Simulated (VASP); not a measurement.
# Sn3O (P6_322) in VASP: relaxation of shape and atoms at fixed volume with PBEsol

Aim: the relaxation of shape and atoms at fixed volume of Sn3O with PBEsol.

Program: VASP 6.6.1. These are calculated values, not measurements. Logs are shortened: lines on timing, memory, paths and dates and some standing lists are left out, and cuts for length are marked.

### Step 1. The cell of the first run

It takes space group P6_322 (No. 182, hexagonal). Conventional cell: a = 5.813 Å, b = 5.813 Å, c = 6.038 Å, α = 90.00°, β = 90.00°, γ = 120.00°. Sn (site symmetry 2) has 2 O at 2.46 Å and 6 Sn at 3.32 to 3.37 Å within 3.4 Å. O (site symmetry 32) has 6 Sn at 2.46 Å within 3.3 Å.

### Step 2. Relaxation of shape and atoms at fixed volume, PBEsol (22.09 Å³/atom)

File INCAR:

```
SYSTEM = Sn3O
ALGO = Normal ; EDIFF = 1E-7
EDIFFG = -0.001 ; ENCUT = 600
GGA = PS ; IBRION = 2
ISIF = 4 ; ISMEAR = -1
LASPH = .TRUE. ; LCHARG = .FALSE.
LREAL = .FALSE. ; LWAVE = .FALSE.
NELM = 60 ; NSW = 80
PREC = Accurate ; SIGMA = 0.15
```

File KPOINTS:

```
k-points
0
G
  6 6 6
  0 0 0
```

File POSCAR:

```
Sn3O
1.0
    5.8129174406      0.0000000000      0.0000000000
   -2.9064587203      5.0341341736      0.0000000000
    0.0000000000      0.0000000000      6.0376664391
Sn O
6 2
Direct
    0.3298385516      0.0000000000      0.0000000000
    0.3298385516      0.3298385516      0.5000000000
    0.0000000000      0.3298385516      0.0000000000
    0.6701614484      0.0000000000      0.5000000000
    0.6701614484      0.6701614484      0.0000000000
    0.0000000000      0.6701614484      0.5000000000
    0.3333333333      0.6666666667      0.2500000000
    0.6666666667      0.3333333333      0.7500000000
```

Potentials or basis: VASP PAW PBE potentials, release 64 (Sn_d, O).

The run is started by

```bash
$ cat potpaw_PBE.64/Sn_d/POTCAR potpaw_PBE.64/O/POTCAR > POTCAR
$ mpirun -np 1 vasp_std > vasp.out
```

OUTCAR:

```text
SYSTEM = Sn3O
   EDIFF = 1E-7
   EDIFFG = -0.001
   ENCUT = 600
   GGA = PS
   IBRION = 2
   ISIF = 4
   ISMEAR = -1
   LASPH = .TRUE.
   LREAL = .FALSE.
   NELM = 60
   NSW = 80
   PREC = Accurate

 ion  position               nearest neighbor table
   1  0.330  0.000  0.000-   7 2.46   8 2.46   3 3.32   5 3.32   3 3.37   5 3.37   3 3.37   5 3.37
                             2 3.58   6 3.58   2 3.58   6 3.58   4 3.61   4 3.61
   2  0.330  0.330  0.500-   7 2.46   8 2.46   6 3.32   4 3.32   4 3.37   6 3.37   6 3.37   4 3.37
                             1 3.58   1 3.58   3 3.58   3 3.58   5 3.61   5 3.61
   3  0.000  0.330  0.000-   8 2.46   7 2.46   5 3.32   1 3.32   1 3.37   5 3.37   5 3.37   1 3.37
                             4 3.58   4 3.58   2 3.58   2 3.58   6 3.61   6 3.61
   4  0.670  0.000  0.500-   8 2.46   7 2.46   2 3.32   6 3.32   6 3.37   2 3.37   2 3.37   6 3.37
                             3 3.58   5 3.58   5 3.58   3 3.58   1 3.61   1 3.61
   5  0.670  0.670  0.000-   8 2.46   7 2.46   3 3.32   1 3.32   1 3.37   3 3.37   3 3.37   1 3.37
                             4 3.58   4 3.58   6 3.58   6 3.58   2 3.61   2 3.61
   6  0.000  0.670  0.500-   7 2.46   8 2.46   2 3.32   4 3.32   4 3.37   2 3.37   2 3.37   4 3.37
                             1 3.58   1 3.58   5 3.58   5 3.58   3 3.61   3 3.61
   7  0.333  0.667  0.250-   1 2.46   6 2.46   3 2.46   4 2.46   2 2.46   5 2.46
   8  0.667  0.333  0.750-   4 2.46   3 2.46   6 2.46   1 2.46   5 2.46   2 2.46

  LATTYP: Found a hexagonal cell.
 ALAT       =     5.8129174406
 C/A-ratio  =     1.0386637176

  Lattice vectors:

 A1 = (   5.8129174406,   0.0000000000,   0.0000000000)
 A2 = (  -2.9064587203,   5.0341341736,   0.0000000000)
 A3 = (   0.0000000000,   0.0000000000,   6.0376664391)

Analysis of symmetry for initial positions (statically):
=====================================================================
 Subroutine PRICEL returns:
 Original cell was already a primitive cell.

 Routine SETGRP: Setting up the symmetry group for a
 hexagonal supercell.

 Subroutine GETGRP returns: Found 12 space group operations
 (whereof  6 operations were pure point group operations)
 out of a pool of 24 trial point group operations.

The static configuration has the point symmetry D_3 .
 The point group associated with its full space group is D_6 .

Analysis of symmetry for dynamics (positions and initial velocities):
=====================================================================
 Subroutine PRICEL returns:
 Original cell was already a primitive cell.

 Routine SETGRP: Setting up the symmetry group for a
 hexagonal supercell.

 Subroutine GETGRP returns: Found 12 space group operations
 (whereof  6 operations were pure point group operations)
 out of a pool of 24 trial point group operations.

The dynamic configuration has the point symmetry D_3 .
 The point group associated with its full space group is D_6 .

 Subroutine INISYM returns: Found 12 space group operations
 (whereof  6 operations are pure point group operations),
 and found     1 'primitive' translations

----------------------------------------------------------------------------------------

                                     Primitive cell

  volume of cell :     176.6803

  direct lattice vectors                    reciprocal lattice vectors
     5.812917441  0.000000000  0.000000000     0.172030656  0.099321945  0.000000000
    -2.906458720  5.034134174  0.000000000     0.000000000  0.198643891  0.000000000
     0.000000000  0.000000000  6.037666439     0.000000000  0.000000000  0.165626904

  length of vectors
     5.812917441  5.812917441  6.037666439     0.198643891  0.198643891  0.165626904

  position of ions in fractional coordinates (direct lattice)
     0.329838552  0.000000000  0.000000000
     0.329838552  0.329838552  0.500000000
     0.000000000  0.329838552  0.000000000
     0.670161448  0.000000000  0.500000000
     0.670161448  0.670161448  0.000000000
     0.000000000  0.670161448  0.500000000
     0.333333333  0.666666667  0.250000000
     0.666666667  0.333333333  0.750000000

  ion indices of the primitive-cell ions
   primitive index   ion index
                 1           1
                 2           2
                 3           3
                 4           4
                 5           5
                 6           6
                 7           7
                 8           8

----------------------------------------------------------------------------------------

 KPOINTS: k-points

Automatic generation of k-mesh.
 Grid dimensions read from file:
 generate k-points for:    6    6    6

 Generating k-lattice:

  Cartesian coordinates                     Fractional coordinates (reciprocal lattice)
     0.028671776  0.016553658  0.000000000     0.166666667  0.000000000  0.000000000
     0.000000000  0.033107315  0.000000000     0.000000000  0.166666667  0.000000000
     0.000000000  0.000000000  0.027604484     0.000000000  0.000000000  0.166666667

  Length of vectors
     0.033107315  0.033107315  0.027604484

  Shift w.r.t. Gamma in fractional coordinates (k-lattice)
     0.000000000  0.000000000  0.000000000

 Subroutine IBZKPT returns following result:
 ===========================================

 Found     28 irreducible k-points:

 Following reciprocal coordinates:
            Coordinates               Weight
  0.000000  0.000000  0.000000      1.000000
  0.166667  0.000000  0.000000      6.000000
  0.333333  0.000000  0.000000      6.000000
  0.500000  0.000000  0.000000      3.000000
  0.166667  0.166667  0.000000      6.000000
  0.333333  0.166667  0.000000     12.000000
[... 16 lines left out ...]
  0.166667  0.000000  0.500000      6.000000
  0.333333  0.000000  0.500000      6.000000
 [... further k-points ...]
   k-points           NKPTS =     28   k-points in BZ     NKDIM =     28   number of bands    NBANDS=     57
   number of dos      NEDOS =    301   number of ions     NIONS =      8
   total plane-waves  NPLWV = 110592
   dimension x,y,z NGX =    48 NGY =   48 NGZ =   48
   dimension x,y,z NGXF=    96 NGYF=   96 NGZF=   96
   ions per type =               6   2
   NGX,Y,Z   is equivalent  to a cutoff of  13.73, 13.73, 13.22 a.u.
   NGXF,Y,Z  is equivalent  to a cutoff of  27.46, 27.46, 26.43 a.u.
 SYSTEM =  Sn3O
   PREC   = accura    normal or accurate (medium, high low for compatibility)
   ISTART =      0    job   : 0-new  1-cont  2-samecut
   ICHARG =      2    charge: 1-file 2-atom 10-const
   ISPIN  =      1    spin polarized calculation?
   LNONCOLLINEAR =      F non collinear calculations
   LSORBIT =      F    spin-orbit coupling
   LASPH  =      T    aspherical Exc in radial PAW
   ENCUT  =  600.0 eV  44.10 Ry    6.64 a.u.  11.61 11.61 12.06*2*pi/ulx,y,z
   NELM   =     60;   NELMIN=  2; NELMDL= -5     # of ELM steps
   EDIFF  = 0.1E-06   stopping-criterion for ELM
   LREAL  =      F    real-space projection
   EDIFFG = -.1E-02   stopping-criterion for IOM
   NSW    =     80    number of steps for IOM
   IBRION =      2    ionic relax: 0-MD 1-quasi-New 2-CG
   NFREE  =      1    steps in history (QN), initial steepest desc. (CG)
   ISIF   =      4    stress and relaxation
   ISYM   =      2    0-nonsym 1-usesym 2-fastsym
   POTIM  = 0.5000    time-step for ionic-motion
   TEBEG  =    0.0;   TEEND  =   0.0 temperature during run
   PSTRESS=    0.0 pullay stress
   NELECT =      96.0000    total number of electrons
   NUPDOWN=      -1.0000    fix difference up-down
   EMIN   =  10.00;   EMAX   =-10.00  energy-range for DOS
   EFERMI =   0.00;   METHOD = LEGACY
   ISMEAR =    -1;   SIGMA  =   0.15  broadening in eV -4-tet -1-fermi 0-gaus
   EFERMI_NEDOS =   21; number of points for ismear=-14 and -15
   IALGO  =     38    algorithm
   IMIX   =      4    mixing-type and parameters
     AMIX     =   0.40;   BMIX     =  1.00
     AMIX_MAG =   1.60;   BMIX_MAG =  1.00
  volume/ion in A,a.u.               =      22.09       149.04
  Fermi-wavevector in a.u.,A,eV,Ry     =   1.335885  2.524457 24.280820  1.784590
  Thomas-Fermi vector in A             =   2.464555
   LORBIT       =      0    0 simple, 1 ext, 2 COOP (PROOUT), +10 PAW based schemes
   GGA     = PS    functional components
   LHFCALC =     F    Hartree Fock is set to
   AEXX    =    0.0000 exact exchange contribution
   IVDW    =     0    specifies the selected vdW correction
   LEPSILON=     F    determine dielectric tensor
   LRPA    =     F    only Hartree local field effects (RPA)
 conjugate gradient relaxation of ions
 non-spin polarized calculation
  energy-cutoff  :      600.00
  volume of cell :      176.68
 maximum number of plane-waves:      5916
 NGX is ok and might be reduce to    48
   NGX = 23   NGY = 23   NGZ = 25

--------------------------------------- Ionic step        1  -------------------------------------------

 number of electron      96.0000016 magnetization

 Free energy of the ion-electron system (eV)
  ---------------------------------------------------
  ext. energy  EPLUGINS =         0.00000000
  ---------------------------------------------------
  free energy    TOTEN  =       -38.34620193 eV

  energy without entropy =      -38.04033065  energy(sigma->0) =      -38.19326629

------------------------ aborting loop because EDIFF is reached ----------------------------------------

  FORCE on cell =-STRESS in cart. coord.  units (eV):
  Direction    XX          YY          ZZ          XY          YZ          ZX
  --------------------------------------------------------------------------------------
  -------------------------------------------------------------------------------------
  Total       -1.4268177     -1.4268177     -1.4522787      0.0000000      0.0000000      0.0000000
  in kB      -12.9387110    -12.9387110    -13.1695970      0.0000000      0.0000000      0.0000000
  external PRESSURE =     -13.0156730 kB  Pullay stress =       0.0000000 kB
[... 237 lines left out ...]
  energy  without entropy=      -38.0414498785  energy(sigma->0) =      -38.19436798

--------------------------------------- Ionic step        7  -------------------------------------------

 number of electron      96.0000005 magnetization

 Free energy of the ion-electron system (eV)
  ---------------------------------------------------
  ext. energy  EPLUGINS =         0.00000000
  ---------------------------------------------------
  free energy    TOTEN  =       -38.34730145 eV

  energy without entropy =      -38.04149249  energy(sigma->0) =      -38.19439697

 E-fermi :   7.7407     XC(G=0): -10.6342

 val. band max:        7.7351353899   @ k =   0.3333   0.3333   0.3333
 cond. band min:       7.7613366375   @ k =   0.1667   0.0000   0.3333
 fundamental gap:      0.0262012476
 Fermi energy:         7.7407321776

 k-point     1 :       0.0000    0.0000    0.0000
  band No.  band energies     occupation
      1     -13.9366      2.00000
      2     -13.8718      2.00000
      3     -13.7869      2.00000
      4     -13.7737      2.00000
      5     -13.7737      2.00000
      6     -13.7713      2.00000
[... 1429 lines left out ...]
     56      10.8707      0.00000
     57      11.7413      0.00000

 [... further k-points ...]

------------------------ aborting loop because EDIFF is reached ----------------------------------------

  FORCE on cell =-STRESS in cart. coord.  units (eV):
  Direction    XX          YY          ZZ          XY          YZ          ZX
  --------------------------------------------------------------------------------------
  -------------------------------------------------------------------------------------
  Total       -1.3072997     -1.3072997     -1.3088375      0.0000000      0.0000000      0.0000000
  in kB      -11.8548947    -11.8548947    -11.8688398      0.0000000      0.0000000      0.0000000
  external PRESSURE =     -11.8595430 kB  Pullay stress =       0.0000000 kB
[... 23 lines left out ...]
  FREE ENERGIE OF THE ION-ELECTRON SYSTEM (eV)
  ---------------------------------------------------
  free  energy   TOTEN  =       -38.3473014469 eV

  energy  without entropy=      -38.0414924913  energy(sigma->0) =      -38.19439697

 reached required accuracy - stopping structural energy minimisation
```

Wall time 47 min (1 thread of AMD EPYC 7R13, shared host); peak memory 0.5 GiB.

Results:

```yaml
Free_energy: -38.3473 eV
Energy_gained_by_relaxing: 0.1 meV/atom
Ionic_steps: 7
Pressure_after_relaxing: -1.2 GPa
Band_gap_on_the_k_mesh: zero (bands 48 and 49 overlap by 1.31 eV)
```

Step by step:
```tsv
step	energy change (eV)	largest force (eV/Å)	pressure (GPa)	volume (Å³)
1	0.0000	0.0406	-1.30	176.68
2	-0.0004	0.0312	-1.28	176.68
3	-0.0010	0.0039	-1.19	176.68
4	-0.0010	0.0003	-1.19	176.68
5	-0.0011	0.0003	-1.19	176.68
6	-0.0011	0.0003	-1.18	176.68
7	-0.0011	0.0001	-1.19	176.68
```

Final structure:
```xyz
8
Lattice="5.8076 0.0000 0.0000 -2.9038 5.0295 0.0000 0.0000 0.0000 6.0488" Properties=species:S:1:pos:R:3 pbc="T T T"
Sn    1.9247    0.0000    6.0488
Sn    0.9624    1.6669    3.0244
Sn    4.8452    1.6669    0.0000
Sn    3.8828    0.0000    3.0244
Sn    1.9414    3.3626    0.0000
Sn   -1.9414    3.3626    3.0244
O     0.0000    3.3530    1.5122
O     2.9038    1.6765    4.5366
```

Caveat: the PAW data sets were made with another functional, which shifts forces and pressure a little; spin-orbit coupling is left out, which moves the levels of the heavy elements.

The gap in the log of VASP goes by the Fermi energy; the results here count the filled bands.